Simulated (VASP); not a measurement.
Set up this calculation in VASP 6.6.1, as the native input.

- Task: single point
- Functional: PBE
- Dispersion: D3(BJ)
- Potentials or basis: VASP PAW PBE potentials, release 64 (Ga_d, Sb)
- Cutoff: 400 eV
- k mesh: 6 × 6 × 1
- Occupations: gaussian, width 0.05 eV
- Spin: no spin polarisation
- Dipole correction: yes
- Further INCAR settings: ALGO = Normal; EDIFF = 1e-06; NBANDS = 26; NELMDL = -8

The structure of GaSb lies in POSCAR:

```
GaSb
1.0
    4.3491655765      0.0000000000      0.0000000000
   -2.1745827882      3.7664878745      0.0000000000
    0.0000000000      0.0000000000     18.9102903910
Ga Sb
2 2
Direct
    0.3333333333      0.6666666666      0.2824807016
    0.3333333333      1.1666666666      0.4651361560
    0.6666666667      0.3333333334      0.2379656741
    0.6666666667      0.8333333333      0.4226126593
```

This cell differs from its parent crystal: layers slid over each other, then relaxed in part.

One way to write it, as run:

INCAR

```
ALGO     = Normal         # electronic algorithm
DIPOL    = 0.5 0.5 0.352
EDIFF    = 1E-6           # SCF threshold, eV
ENCUT    = 400            # plane-wave cutoff, eV
GGA      = PE             # functional
GGA_COMPAT= False        
IDIPOL   = 3            
ISIF     = 2              # what is computed and relaxed
ISMEAR   = 0              # smearing method
IVDW     = 12             # dispersion correction
LASPH    = True           # aspherical terms in the spheres
LCHARG   = False          # write CHGCAR
LDIPOL   = True         
LREAL    = False          # projectors in reciprocal space
LWAVE    = False          # write WAVECAR
NBANDS   = 26             # bands
NELM     = 120            # most SCF steps
NELMDL   = -8           
PREC     = Accurate       # precision mode
SIGMA    = 0.05           # smearing width, eV
```

KPOINTS

```
k-points
0
Gamma
  6 6 1
```

Potentials or basis: VASP PAW PBE potentials, release 64 (Ga_d, Sb).

The run is started by

```bash
$ cat potpaw_PBE.64/Ga_d/POTCAR potpaw_PBE.64/Sb/POTCAR > POTCAR
$ mpirun -np 1 vasp_std > vasp.out
```

It gave:

```
Largest force              : 0.419 eV/Å
Band gap on the k mesh     : 0.31 eV (least direct gap 0.37 eV)
Dispersion energy per atom : -0.226 eV
```

Caveat: the cell differs from its parent crystal (layers slid over each other, then relaxed in part); semilocal functionals underestimate gaps, and a narrow one can read as zero; spin-orbit coupling is left out, which moves the levels of the heavy elements.

Run time: 96 s on 1 thread of Intel(R) Xeon(R) Processor (Emerald Rapids), with other jobs on the host, peak memory 0.32 GiB.
